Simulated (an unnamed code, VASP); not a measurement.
**Two plane-wave programs on WO**

```
W O
1.0
     0.00000    2.54975    2.54975
     2.54975    0.00000    2.54975
     5.09949    5.09949    0.00000
W O
2 2
Direct
  0.00000 0.00000 0.00000
  0.00000 0.00000 0.50000
  0.25000 0.25000 0.12500
  0.25000 0.25000 0.62500
```

Alike in both runs: task single point; functional PBE; k mesh 10 × 10 × 5; occupations gaussian, width 0.02 eV; collinear spin; Hubbard terms W d U = 6.2 eV.

|  | VASP | unnamed code |
| --- | --- | --- |
| version | VASP 6.6.1 | unnamed code |
| potentials or method | VASP PAW PBE potentials, release 64 (W_sv, O), cutoff 520 eV | scalar-relativistic, plane waves, PAW |
| valence electrons in the cell | 40 | 40 |

VASP gave:

- gap on the k mesh at the Fermi level (eV): 0.93
- least direct gap on the mesh (eV): 0.98
- pressure (GPa): -16.2
- net moment per atom (μB): 0.00
- size of the moment on the site where the two differ most (μB): 2.16

Task: Which values does the unnamed code return?

Result: gap on the k mesh at the Fermi level (eV): 0.35; least direct gap on the mesh (eV): 0.47; pressure (GPa): -7.1; net moment per atom (μB): 0.00; size of the moment on the site where the two differ most (μB): 1.80.

Site moments also hang on the region over which each program counts them. The programs project onto different local orbitals, so the same U acts differently, and such runs can settle in different states.

Neither program's run includes spin-orbit coupling.

Run times:

|  | VASP | unnamed code |
| --- | --- | --- |
| wall time | not given | 236 s |
| run on | 1 core | 1 thread |
| processor | Intel Xeon Platinum 8259CL (Skylake/Cascade Lake) | Intel Xeon at 2.5 GHz (Skylake/Cascade Lake) |
| launch command | `mpirun -np 1 vasp_std > vasp.out` | `dft run input.yaml --threads 1 --pin off --max-ram 2560MiB --backend cpu --events-out ev --progress --plain --runs-dir out` |

Each run was timed once on a host shared with other jobs, which can slow it. A run may also have computed things that aren't shown. The unnamed code was a development build. These times show the scale of the cost.
